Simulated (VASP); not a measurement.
# Ga64O97 (a cell with a defect) in VASP: single point with r2SCAN

Aim: the single point of Ga64O97 (a cell with a defect) with r2SCAN.

Everything below comes from runs of VASP 6.6.1. Logs are shortened: lines on timing, memory, paths and dates and some standing lists are left out, and cuts for length are marked.

## 1. The cell of the first run

The cell holds a defect, 161 atoms: a = 12.456 Å, b = 12.333 Å, c = 11.754 Å, α = 90.00°, β = 103.70°, γ = 90.00°.

## 2. Single point, r2SCAN

File POSCAR:

```
Ga64O97
1.0
   12.4559543000      0.0000000000      0.0134557300
    0.0000000000     12.3328829000      0.0000000000
   -2.7954364800      0.0000000000     11.4171551100
Ga O
64 97
Direct
    0.3428322300     -0.0000610400      0.3422592900
    0.8422404700      0.1248517700      0.3433521400
    0.1597422800      0.1248669800      0.1571564200
    0.6582733300      0.0000121000      0.1578297600
    0.4102432200      0.1248461500      0.1015861300
    0.9110822400      0.0001316000      0.1022664900
[... 153 lines left out ...]
    0.8382519400      0.7510506500      0.9444171900
    0.7092761700      0.6253946600      0.5003419900
```

File INCAR.step1:

```
SYSTEM = Ga64O97
  PREC = Accurate
  ENCUT = 520
  ISMEAR = -1
  SIGMA = 0.01
  LREAL = Auto
  LASPH = .TRUE.
  NELM = 60
  NBANDS = 793
  GGA = PE
  ALGO = Normal
  EDIFF = 1E-4
  LWAVE = .TRUE.
  LCHARG = .FALSE.
  LUSENCCL = .FALSE.
```

File INCAR.step2:

```
SYSTEM = Ga64O97
  PREC = Accurate
  ENCUT = 520
  EDIFF = 1E-7
  ISMEAR = -1
  SIGMA = 0.01
  LREAL = Auto
  LASPH = .TRUE.
  NELM = 60
  ALGO = Normal
  ISIF = 2
  LWAVE = .FALSE.
  LCHARG = .FALSE.
  METAGGA = R2SCAN
  LMIXTAU = .TRUE.
  NBANDS = 793
  ISTART = 1
  LUSENCCL = .FALSE.
```

File KPOINTS:

```
Automatic mesh
0
G
  1 1 1
  0 0 0
```

Potentials or basis: VASP PAW PBE potentials, release 64 (Ga_d, O).

Run with:

```
cat potpaw_PBE.64/Ga_d/POTCAR potpaw_PBE.64/O/POTCAR > POTCAR
cp INCAR.step1 INCAR
mpirun -np 1 vasp_gam > vasp.out
cp INCAR.step2 INCAR
mpirun -np 1 vasp_gam > vasp.out
```

OUTCAR:

```text
SYSTEM = Ga64O97
   PREC = Accurate
   ENCUT = 520
   EDIFF = 1E-7
   ISMEAR = -1
   LREAL = Auto
   LASPH = .TRUE.
   NELM = 60
   ISIF = 2
   METAGGA = R2SCAN
   ISTART = 1

 ion  position               nearest neighbor table
   1  0.343  1.000  0.342- 147 1.97  75 1.97  66 1.97  71 2.04  69 2.10 141 2.11
   2  0.842  0.125  0.343-  76 1.96 100 1.96  65 1.97  72 2.05  94 2.12  70 2.12
   3  0.160  0.125  0.157-  97 1.96  73 1.96  68 1.98  69 2.05  71 2.10  95 2.10
   4  0.658  0.000  0.158- 146 1.97  67 1.97  74 1.97  70 2.04  72 2.10 144 2.11
   5  0.410  0.125  0.102-  87 1.86  67 1.86  91 1.86  69 1.89
   6  0.911  0.000  0.102-  88 1.86  68 1.86 140 1.86  70 1.90
   7  0.092  0.001  0.397- 137 1.85  85 1.86  65 1.86  71 1.89
   8  0.589  0.125  0.396-  66 1.86  90 1.86  86 1.86  72 1.89
   9  0.339  1.000  0.843-  87 1.96 159 1.97  78 1.97  83 2.04 153 2.09  81 2.11
  10  0.840  0.125  0.843-  88 1.96 112 1.96  77 1.97  84 2.05 106 2.11  82 2.11
  11  0.157  0.125  0.657-  85 1.97 109 1.97  80 1.97  81 2.04 107 2.10  83 2.10
  12  0.657  0.001  0.656-  86 1.96 158 1.96  79 1.97  82 2.04  84 2.10 156 2.14
  13  0.408  0.125  0.603-  75 1.86 103 1.86  79 1.86  81 1.89
  14  0.909  1.000  0.602- 152 1.86  76 1.86  80 1.86  82 1.90
  15  0.089  0.000  0.898-  73 1.85 149 1.86  77 1.86  83 1.89
  16  0.588  0.125  0.897-  74 1.86  78 1.86 102 1.86  84 1.90
  17  0.343  0.250  0.342-  99 1.97  75 1.97  90 1.97  95 2.04  69 2.10  93 2.11
[... 7 lines left out ...]
  25  0.339  0.250  0.843-  87 1.96 111 1.97 102 1.97 107 2.04 105 2.09  81 2.11
  26  0.842  0.374  0.843- 136 1.95 101 1.96 112 1.96 108 2.07 106 2.10 130 2.13
  27  0.155  0.375  0.656- 104 1.97 133 1.97 109 1.97 105 2.04 131 2.10 107 2.11
  28  0.657  0.249  0.656-  86 1.96 110 1.96 103 1.97 106 2.04  84 2.10 108 2.14
  29  0.406  0.373  0.603- 127 1.85  99 1.85 103 1.86 105 1.89
  30  0.909  0.250  0.602- 104 1.86 100 1.86  80 1.86 106 1.90
  31  0.089  0.249  0.898-  97 1.86 101 1.86  77 1.86 107 1.89
  32  0.586  0.374  0.899-  98 1.85 102 1.85 126 1.86 108 1.90
  33  0.341  0.500  0.343-  99 1.97 123 1.97 114 1.97 119 2.03  93 2.11 117 2.11
  34  0.846  0.625  0.338- 113 1.96 148 1.96 124 1.96 120 2.07 118 2.11 142 2.11
  35  0.160  0.625  0.156- 116 1.96 145 1.97 121 1.97 117 2.04 143 2.11 119 2.11
  36  0.661  0.500  0.153-  98 1.95 122 1.96 115 2.00 120 2.03 118 2.04  96 2.14
  37  0.409  0.625  0.100- 135 1.85 139 1.86 115 1.86 117 1.90
  38  0.913  0.499  0.101- 136 1.85 116 1.86  92 1.86 118 1.88
  39  0.090  0.499  0.396- 113 1.85 133 1.86  89 1.86 119 1.90
  40  0.586  0.625  0.373- 114 1.84 138 1.84 120 1.86 161 1.87 134 2.34
  41  0.338  0.500  0.842- 126 1.97 135 1.97 111 1.97 131 2.03 129 2.11 105 2.11
  42  0.839  0.625  0.843- 160 1.96 136 1.96 125 1.98 132 2.02 130 2.12 154 2.12
  43  0.155  0.625  0.656- 157 1.97 133 1.97 128 1.97 129 2.05 155 2.11 131 2.11
  44  0.654  0.493  0.670- 134 1.94 127 1.97 110 1.98 108 1.99 130 2.04 132 2.14
  45  0.409  0.625  0.603- 123 1.86 151 1.86 127 1.86 129 1.90
  46  0.905  0.501  0.599- 124 1.85 128 1.86 104 1.88 130 1.90
  47  0.088  0.500  0.897- 121 1.86 125 1.86 101 1.86 131 1.89
  48  0.584  0.625  0.899- 122 1.83 126 1.86 150 1.86 132 1.86
  49  0.341  0.750  0.343- 147 1.97 123 1.97 138 1.97 143 2.03 141 2.11 117 2.11
  50  0.844  0.876  0.340- 148 1.92 137 1.97  76 1.98 144 2.05  70 2.08 142 2.12
  51  0.160  0.875  0.156-  73 1.97 140 1.97 145 1.97 141 2.04 143 2.11  71 2.11
  52  0.661  0.750  0.153- 146 1.95 122 1.96 139 2.00 120 2.03 142 2.04 144 2.14
  53  0.411  0.874  0.102- 159 1.86  67 1.86 139 1.86 141 1.89
  54  0.913  0.750  0.101- 160 1.85 116 1.86 140 1.86 142 1.88
  55  0.090  0.751  0.396- 113 1.85 157 1.86 137 1.86 143 1.90
  56  0.592  0.874  0.399- 158 1.86 138 1.87  66 1.87 144 1.90
  57  0.338  0.750  0.842- 150 1.97 135 1.97 159 1.97 155 2.03 129 2.11 153 2.11
[... 88 lines left out ...]
 146  0.663  0.876  0.054-  64 1.85  52 1.95   4 1.97
 147  0.336  0.875  0.445-  61 1.85  49 1.97   1 1.97
 148  0.848  0.752  0.439-  62 1.85  50 1.92  34 1.96
 149  0.003  0.875  0.871-  15 1.86  63 1.86  58 1.96
 150  0.500  0.751  0.873-  64 1.86  48 1.86  57 1.97
 151  0.491  0.752  0.635-  61 1.85  45 1.86  60 1.97
 152  0.993  0.874  0.628-  14 1.86  62 1.88  59 1.97
 153  0.322  0.876  0.718-  61 1.89  59 2.04   9 2.09  57 2.11
 154  0.822  0.750  0.716-  62 1.90  60 2.04  42 2.12  58 2.13
 155  0.171  0.750  0.781-  63 1.89  57 2.03  59 2.10  43 2.11
 156  0.672  0.877  0.786-  64 1.90  60 1.99  58 2.07  12 2.14
 157  0.161  0.750  0.554-  55 1.86  43 1.97  59 1.97
 158  0.661  0.874  0.557-  56 1.86  12 1.96  60 1.98
 159  0.335  0.875  0.946-  53 1.86   9 1.97  57 1.97
 160  0.838  0.751  0.944-  54 1.85  58 1.95  42 1.96
 161  0.709  0.625  0.500- 134 1.46  40 1.87

  LATTYP: Found a simple monoclinic cell.
 ALAT       =    11.7543990029
 B/A-ratio  =     1.0492142471
 C/A-ratio  =     1.0596851072
 COS(beta)  =    -0.2367710424

  Lattice vectors:

 A1 = (  -2.7954364800,   0.0000000000,  11.4171551100)
 A2 = (   0.0000000000, -12.3328829000,   0.0000000000)
 A3 = (  12.4559543000,   0.0000000000,   0.0134557300)

Analysis of symmetry for initial positions (statically):
=====================================================================
 Subroutine PRICEL returns:
 Original cell was already a primitive cell.

[... 42 lines left out ...]
     0.342832230  0.999938960  0.342259290
     0.842240470  0.124851770  0.343352140
     0.159742280  0.124866980  0.157156420
     0.658273330  0.000012100  0.157829760
     0.410243220  0.124846150  0.101586130
     0.911082240  0.000131600  0.102266490
[... 153 lines left out ...]
     0.838251940  0.751050650  0.944417190
     0.709276170  0.625394660  0.500341990

  ion indices of the primitive-cell ions
   primitive index   ion index
                 1           1
                 2           2
                 3           3
                 4           4
                 5           5
                 6           6
[... 16 lines left out ...]
                23          23
                24          24
   k-points           NKPTS =      1   k-points in BZ     NKDIM =      1   number of bands    NBANDS=    793
   number of dos      NEDOS =    301   number of ions     NIONS =    161
   total plane-waves  NPLWV = 829440
   dimension x,y,z NGX =    96 NGY =   96 NGZ =   90
   dimension x,y,z NGXF=   192 NGYF=  192 NGZF=  180
   ions per type =              64  97
   NGX,Y,Z   is equivalent  to a cutoff of  12.81, 12.94, 12.73 a.u.
   NGXF,Y,Z  is equivalent  to a cutoff of  25.63, 25.88, 25.46 a.u.
 SYSTEM =  Ga64O97
   PREC   = accura    normal or accurate (medium, high low for compatibility)
   ISTART =      1    job   : 0-new  1-cont  2-samecut
   ICHARG =      0    charge: 1-file 2-atom 10-const
   ISPIN  =      1    spin polarized calculation?
   LNONCOLLINEAR =      F non collinear calculations
   LSORBIT =      F    spin-orbit coupling
   LASPH  =      T    aspherical Exc in radial PAW
   ENCUT  =  520.0 eV  38.22 Ry    6.18 a.u.  23.16 22.93 21.86*2*pi/ulx,y,z
   NELM   =     60;   NELMIN=  2; NELMDL=  0     # of ELM steps
   EDIFF  = 0.1E-06   stopping-criterion for ELM
   LREAL  =      T    real-space projection
   EDIFFG = 0.1E-05   stopping-criterion for IOM
   NSW    =      0    number of steps for IOM
   IBRION =     -1    ionic relax: 0-MD 1-quasi-New 2-CG
   NFREE  =      0    steps in history (QN), initial steepest desc. (CG)
   ISIF   =      2    stress and relaxation
   ISYM   =      2    0-nonsym 1-usesym 2-fastsym
   POTIM  = 0.5000    time-step for ionic-motion
   TEBEG  =    0.0;   TEEND  =   0.0 temperature during run
   PSTRESS=    0.0 pullay stress
   NELECT =    1414.0000    total number of electrons
   NUPDOWN=      -1.0000    fix difference up-down
   EMIN   =  10.00;   EMAX   =-10.00  energy-range for DOS
   EFERMI =   0.00;   METHOD = LEGACY
   ISMEAR =    -1;   SIGMA  =   0.01  broadening in eV -4-tet -1-fermi 0-gaus
   EFERMI_NEDOS =   21; number of points for ismear=-14 and -15
   IALGO  =     38    algorithm
   IMIX   =      4    mixing-type and parameters
     AMIX     =   0.40;   BMIX     =  1.00
     AMIX_MAG =   1.60;   BMIX_MAG =  1.00
  volume/ion in A,a.u.               =      10.90        73.53
  Fermi-wavevector in a.u.,A,eV,Ry     =   1.523538  2.879069 31.581392  2.321167
  Thomas-Fermi vector in A             =   2.631967
   LORBIT       =      0    0 simple, 1 ext, 2 COOP (PROOUT), +10 PAW based schemes
   METAGGA = R2SCAN    functional components
   LHFCALC =     F    Hartree Fock is set to
   AEXX    =    0.0000 exact exchange contribution
   IVDW    =     0    specifies the selected vdW correction
   LEPSILON=     F    determine dielectric tensor
   LRPA    =     F    only Hartree local field effects (RPA)
 non-spin polarized calculation
  energy-cutoff  :      520.00
  volume of cell :     1754.34
 maximum number of plane-waves:     23614
 NGX is ok and might be reduce to    96

 number of electron    1414.0000313 magnetization

 Free energy of the ion-electron system (eV)
  ---------------------------------------------------
  ext. energy  EPLUGINS =         0.00000000
  ---------------------------------------------------
  free energy    TOTEN  =     -1641.46536199 eV

  energy without entropy =    -1641.46536199  energy(sigma->0) =    -1641.46536199

 E-fermi :   3.9568     XC(G=0): -12.2783

 val. band max:        3.6274228483   @ k =   0.0000   0.0000   0.0000
 cond. band min:       5.7179699794   @ k =   0.0000   0.0000   0.0000
 fundamental gap:      2.0905471311
 Fermi energy:         3.9568493898

 k-point     1 :       0.0000    0.0000    0.0000
  band No.  band energies     occupation
      1     -19.0639      2.00000
      2     -16.5068      2.00000
      3     -16.2783      2.00000
      4     -16.1856      2.00000
      5     -16.1518      2.00000
      6     -16.1499      2.00000
[... 711 lines left out ...]
    718       8.8329      0.00000
    719       8.8708      0.00000
 [bands above 719 left out]

------------------------ aborting loop because EDIFF is reached ----------------------------------------

  FORCE on cell =-STRESS in cart. coord.  units (eV):
  Direction    XX          YY          ZZ          XY          YZ          ZX
  --------------------------------------------------------------------------------------
  -------------------------------------------------------------------------------------
  Total      -62.5483277    -66.4494787    -49.2590385     -0.0180248      0.0031227     -9.1387371
  in kB      -57.1231193    -60.6858990    -44.9864935     -0.0164614      0.0028519     -8.3460772
  external PRESSURE =     -54.2651706 kB  Pullay stress =       0.0000000 kB

 VOLUME and BASIS-vectors are now :
 -----------------------------------------------------------------------------
  energy-cutoff  :      520.00
  volume of cell :     1754.34
      direct lattice vectors                 reciprocal lattice vectors
    12.455954300  0.000000000  0.013455730     0.080261660 -0.000000000  0.019651688
     0.000000000 12.332882900  0.000000000     0.000000000  0.081084042 -0.000000000
    -2.795436480  0.000000000 11.417155110    -0.000094593  0.000000000  0.087564333

 POSITION                                       TOTAL-FORCE (eV/Angst)
 -----------------------------------------------------------------------------------
      3.31354     12.33213      3.91224        -0.057159     -0.000178     -0.041799
      9.53109      1.53978      3.93144        -0.030908      0.004354     -0.066153
      1.55042      1.53997      1.79643        -0.005390      0.003664      0.064781
      7.75822      0.00015      1.81082         0.041906      0.007226      0.030733
      4.82599      1.53971      1.16534        -0.021986      0.001784      0.040630
     11.06252      0.00162      1.17985        -0.026503     -0.004482      0.027449
[... 153 lines left out ...]
      7.80117      9.26262     10.79384         0.158958     -0.001770     -0.011756
      7.43604      7.71292      5.72203         0.019885     -0.003731     -0.148234
 -----------------------------------------------------------------------------------
    total drift:                               -0.321828      0.175048      0.009935

  FREE ENERGIE OF THE ION-ELECTRON SYSTEM (eV)
  ---------------------------------------------------
  free  energy   TOTEN  =     -1641.4653619891 eV

  energy  without entropy=    -1641.4653619891  energy(sigma->0) =    -1641.46536199
```

Wall time 28 min (1 × NVIDIA H100 80GB with 1 thread of AMD EPYC 7R13 (Zen 3), shared host); peak memory 2.5 GiB.

Results:

```yaml
Free_energy: -1641.4654 eV
Pressure: -5.4 GPa
Largest_force: 0.203 eV/Å
Band_gap_on_the_k_mesh: 2.09 eV
```

Caveat: the k points lie up to 0.55 Å⁻¹ apart; the PAW data sets were made with another functional, which shifts forces and pressure a little.
